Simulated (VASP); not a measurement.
A run of VASP 6.6.1:

Contents of INCAR:

```
ALGO = Normal
EDIFF = 1E-7
ENCUT = 520
GGA = PE
ISIF = 2
ISMEAR = 0
LASPH = True
LCHARG = False
LREAL = False
LWAVE = False
NBANDS = 33
NELM = 60
PREC = Accurate
SIGMA = 0.1
```

File KPOINTS:

```
k-points
0
Gamma
  6 6 2
```

POSCAR

```
Cd2TeO3
1.0
    4.0583960100      0.0000000000      0.0000000000
   -2.0291980100      3.5146740500      0.0000000000
    0.0000000000      0.0000000000      8.0626260000
Cd Te O
2 1 3
Direct
    0.0000000000      0.0000000000      0.2450700000
    0.0000000000      0.0000000000      0.7549300000
    0.3333333300      0.6666666700      0.0000000000
    0.3333333300      0.6666666700      0.5000000000
    0.6666666700      0.3333333300      0.0000000000
    0.6666666700      0.3333333300      0.5000000000
```

Potentials or basis: VASP PAW PBE potentials, release 64 (Cd, Te, O).

Command:

```bash
$ cat potpaw_PBE.64/Cd/POTCAR potpaw_PBE.64/Te/POTCAR potpaw_PBE.64/O/POTCAR > POTCAR
$ mpirun -np 1 vasp_std > vasp.out
```

Hardware: 1 thread of Intel Xeon 8259CL, with other jobs on the host.

Q: How long does it take, and how much memory?

A: Wall time 2.2 min on 1 thread of Intel Xeon 8259CL, with other jobs on the host, peak memory 0.24 GiB. Counts: scf iterations 19, k points 14.
